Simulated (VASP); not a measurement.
# NbRh (P4/mmm) in VASP: single point with LDA

Aim: the single point of NbRh with LDA.

All numbers are computed with VASP 6.6.1; they aren't measurements. Logs are shortened: lines on timing, memory, paths and dates and some standing lists are left out, and cuts for length are marked.

### 1 The cell of the first run

Symmetry: P4/mmm, No. 123, tetragonal system. The conventional cell has a = 2.842 Å, b = 2.842 Å, c = 3.809 Å, α = 90.00°, β = 90.00°, γ = 90.00°. Within 3.6 Å of Nb (site symmetry 4/mmm) lie 8 Rh at 2.77 Å and 4 Nb at 2.84 Å. Rh (site symmetry 4/mmm) has 8 Nb at 2.77 Å and 4 Rh at 2.84 Å within 3.6 Å.

### 2 Single point, LDA

INCAR reads:

```
SYSTEM = NbRh
  ALGO = Normal
  EDIFF = 1E-6
  ENCUT = 500
  GGA_COMPAT = .False.
  ISIF = 2
  ISMEAR = -1
  LASPH = .True.
  LCHARG = .False.
  LREAL = .False.
  LWAVE = .False.
  NBANDS = 21
  NELM = 120
  PREC = Accurate
  SIGMA = 0.0272
```

KPOINTS reads:

```
k-points
0
Gamma
  10 10 8
  0 0 0
```

POSCAR reads:

```
NbRh
1.0
    2.8420000000      0.0000000000      0.0000000000
    0.0000000000      2.8420000000      0.0000000000
    0.0000000000      0.0000000000      3.8090000000
Nb Rh
1 1
Direct
    0.0000000000      0.0000000000      0.0000000000
    0.5000000000      0.5000000000      0.5000000000
```

Potentials or basis: VASP PAW LDA potentials, release 64 (Nb_sv, Rh_pv).

On the command line:

```sh
$ cat potpaw_LDA.64/Nb_sv/POTCAR potpaw_LDA.64/Rh_pv/POTCAR > POTCAR
$ mpirun -np 1 vasp_std > vasp.out
```

OUTCAR:

```text
SYSTEM = NbRh
   EDIFF = 1E-6
   ENCUT = 500
   ISIF = 2
   ISMEAR = -1
   LASPH = .True.
   LREAL = .False.
   NELM = 120
   PREC = Accurate

 ion  position               nearest neighbor table
   1  0.000  0.000  0.000-   2 2.77   2 2.77   2 2.77   2 2.77   2 2.77   2 2.77   2 2.77   2 2.77

   2  0.500  0.500  0.500-   1 2.77   1 2.77   1 2.77   1 2.77   1 2.77   1 2.77   1 2.77   1 2.77

  LATTYP: Found a simple tetragonal cell.
 ALAT       =     2.8420000000
 C/A-ratio  =     1.3402533427

  Lattice vectors:

 A1 = (   2.8420000000,   0.0000000000,   0.0000000000)
 A2 = (   0.0000000000,   2.8420000000,   0.0000000000)
 A3 = (   0.0000000000,   0.0000000000,   3.8090000000)

Analysis of symmetry for initial positions (statically):
=====================================================================
 Subroutine PRICEL returns:
 Original cell was already a primitive cell.

 Routine SETGRP: Setting up the symmetry group for a
 simple tetragonal supercell.

 Subroutine GETGRP returns: Found 16 space group operations
 (whereof 16 operations were pure point group operations)
 out of a pool of 16 trial point group operations.

The static configuration has the point symmetry D_4h.

Analysis of symmetry for dynamics (positions and initial velocities):
=====================================================================
 Subroutine PRICEL returns:
 Original cell was already a primitive cell.

 Routine SETGRP: Setting up the symmetry group for a
 simple tetragonal supercell.

 Subroutine GETGRP returns: Found 16 space group operations
 (whereof 16 operations were pure point group operations)
 out of a pool of 16 trial point group operations.

The dynamic configuration has the point symmetry D_4h.

 Subroutine INISYM returns: Found 16 space group operations
 (whereof 16 operations are pure point group operations),
 and found     1 'primitive' translations

----------------------------------------------------------------------------------------

                                     Primitive cell

  volume of cell :      30.7652

  direct lattice vectors                    reciprocal lattice vectors
     2.842000000  0.000000000  0.000000000     0.351864884  0.000000000  0.000000000
     0.000000000  2.842000000  0.000000000     0.000000000  0.351864884  0.000000000
     0.000000000  0.000000000  3.809000000     0.000000000  0.000000000  0.262536099

  length of vectors
     2.842000000  2.842000000  3.809000000     0.351864884  0.351864884  0.262536099
[... 78 lines left out ...]
   LASPH  =      T    aspherical Exc in radial PAW
   ENCUT  =  500.0 eV  36.75 Ry    6.06 a.u.   5.18  5.18  6.94*2*pi/ulx,y,z
   NELM   =    120;   NELMIN=  2; NELMDL= -5     # of ELM steps
   EDIFF  = 0.1E-05   stopping-criterion for ELM
   LREAL  =      F    real-space projection
   EDIFFG = 0.1E-04   stopping-criterion for IOM
   NSW    =      0    number of steps for IOM
   IBRION =     -1    ionic relax: 0-MD 1-quasi-New 2-CG
   NFREE  =      0    steps in history (QN), initial steepest desc. (CG)
   ISIF   =      2    stress and relaxation
   ISYM   =      2    0-nonsym 1-usesym 2-fastsym
   POTIM  = 0.5000    time-step for ionic-motion
   TEBEG  =    0.0;   TEEND  =   0.0 temperature during run
   PSTRESS=    0.0 pullay stress
   NELECT =      28.0000    total number of electrons
   NUPDOWN=      -1.0000    fix difference up-down
   EMIN   =  10.00;   EMAX   =-10.00  energy-range for DOS
   EFERMI =   0.00;   METHOD = LEGACY
   ISMEAR =    -1;   SIGMA  =   0.03  broadening in eV -4-tet -1-fermi 0-gaus
   EFERMI_NEDOS =   21; number of points for ismear=-14 and -15
   IALGO  =     38    algorithm
   IMIX   =      4    mixing-type and parameters
     AMIX     =   0.40;   BMIX     =  1.00
     AMIX_MAG =   1.60;   BMIX_MAG =  1.00
  volume/ion in A,a.u.               =      15.38       103.81
  Fermi-wavevector in a.u.,A,eV,Ry     =   1.586504  2.998058 34.245789  2.516995
  Thomas-Fermi vector in A             =   2.685805
   LORBIT       =      0    0 simple, 1 ext, 2 COOP (PROOUT), +10 PAW based schemes
   GGA     = CA    functional components
   LHFCALC =     F    Hartree Fock is set to
   AEXX    =    0.0000 exact exchange contribution
   IVDW    =     0    specifies the selected vdW correction
   LEPSILON=     F    determine dielectric tensor
   LRPA    =     F    only Hartree local field effects (RPA)
 non-spin polarized calculation
  energy-cutoff  :      500.00
  volume of cell :       30.77
 maximum number of plane-waves:       800
 NGX is ok and might be reduce to    24

 number of electron      27.9999998 magnetization

 Free energy of the ion-electron system (eV)
  ---------------------------------------------------
  ext. energy  EPLUGINS =         0.00000000
  ---------------------------------------------------
  free energy    TOTEN  =       -20.79463815 eV

  energy without entropy =      -20.79013150  energy(sigma->0) =      -20.79238483

 E-fermi :  11.9357     XC(G=0): -13.6109

 val. band max:       11.9139070649   @ k =   0.3000   0.3000   0.2500
 cond. band min:      11.9392259452   @ k =   0.5000   0.4000   0.2500
 fundamental gap:      0.0253188803
 Fermi energy:        11.9357492398

 k-point     1 :       0.0000    0.0000    0.0000
  band No.  band energies     occupation
      1     -42.6482      2.00000
      2     -34.3227      2.00000
      3     -34.1030      2.00000
      4     -34.1030      2.00000
      5     -18.8708      2.00000
      6     -18.3443      2.00000
[... 565 lines left out ...]
     20      21.8219      0.00000
     21      26.6434      0.00000

 [... further k-points ...]

------------------------ aborting loop because EDIFF is reached ----------------------------------------

  FORCE on cell =-STRESS in cart. coord.  units (eV):
  Direction    XX          YY          ZZ          XY          YZ          ZX
  --------------------------------------------------------------------------------------
  -------------------------------------------------------------------------------------
  Total       -1.2023389     -1.2023389     -0.7818577      0.0000000      0.0000000      0.0000000
  in kB      -62.6149944    -62.6149944    -40.7173211      0.0000000      0.0000000      0.0000000
  external PRESSURE =     -55.3157700 kB  Pullay stress =       0.0000000 kB

 VOLUME and BASIS-vectors are now :
 -----------------------------------------------------------------------------
  energy-cutoff  :      500.00
  volume of cell :       30.77
      direct lattice vectors                 reciprocal lattice vectors
     2.842000000  0.000000000  0.000000000     0.351864884  0.000000000  0.000000000
     0.000000000  2.842000000  0.000000000     0.000000000  0.351864884  0.000000000
     0.000000000  0.000000000  3.809000000     0.000000000  0.000000000  0.262536099

 POSITION                                       TOTAL-FORCE (eV/Angst)
 -----------------------------------------------------------------------------------
      0.00000      0.00000      0.00000         0.000000      0.000000      0.000000
      1.42100      1.42100      1.90450         0.000000      0.000000      0.000000
 -----------------------------------------------------------------------------------
    total drift:                                0.000000      0.000000     -0.000000

  FREE ENERGIE OF THE ION-ELECTRON SYSTEM (eV)
  ---------------------------------------------------
  free  energy   TOTEN  =       -20.7946381518 eV

  energy  without entropy=      -20.7901314999  energy(sigma->0) =      -20.79238483
```

OSZICAR:

```text
N       E                     dE             d eps       ncg     rms          rms(c)
DAV:   1     0.313029020485E+03    0.31303E+03   -0.16289E+04  4418   0.144E+03
DAV:   2    -0.967241111679E+01   -0.32270E+03   -0.31404E+03  4776   0.523E+02
DAV:   3    -0.213459983707E+02   -0.11674E+02   -0.11185E+02  6648   0.945E+01
DAV:   4    -0.218880560754E+02   -0.54206E+00   -0.53827E+00  6234   0.156E+01
DAV:   5    -0.219094100109E+02   -0.21354E-01   -0.21347E-01  6756   0.300E+00    0.112E+01
DAV:   6    -0.209085083545E+02    0.10009E+01   -0.20892E+00  6705   0.140E+01    0.335E+00
DAV:   7    -0.208453485977E+02    0.63160E-01   -0.65684E-01  7048   0.620E+00    0.228E+00
DAV:   8    -0.207951053345E+02    0.50243E-01   -0.24852E-01  5366   0.360E+00    0.965E-01
DAV:   9    -0.207946913727E+02    0.41396E-03   -0.16336E-02  5235   0.135E+00    0.118E-01
DAV:  10    -0.207946149620E+02    0.76411E-04   -0.18019E-03  6202   0.361E-01    0.407E-02
DAV:  11    -0.207946397506E+02   -0.24789E-04   -0.81365E-05  6126   0.808E-02    0.117E-02
DAV:  12    -0.207946383371E+02    0.14135E-05   -0.80308E-06  6995   0.277E-02    0.721E-03
DAV:  13    -0.207946381518E+02    0.18524E-06   -0.96449E-07  3557   0.121E-02
   1 F= -.20794638E+02 E0= -.20792385E+02  d E =-.450665E-02
```

stdout:

```text
POSCAR found type information on POSCAR NbRh
 POSCAR found :  2 types and       2 ions
 scaLAPACK will be used
 LDA part: xc-table for (Slater(with rela. corr.)+CA(PZ))
 , standard interpolation
 POSCAR, INCAR and KPOINTS ok, starting setup
 FFT: planning ... GRIDC
 FFT: planning ... GRID_SOFT
 FFT: planning ... GRID
 WAVECAR not read
 entering main loop
```

Run time: 28 s. Hardware: 1 thread of Intel Xeon 8481C, shared host; peak memory 0.18 GiB.

Results:

```
Free energy            : -20.7946 eV
Pressure               : -5.5 GPa
Band gap on the k mesh : zero (bands 14 and 15 overlap by 4.69 eV)
```

Caveat: the cell stands under tension.

The gap in the log of VASP goes by the Fermi energy; the results here count the filled bands.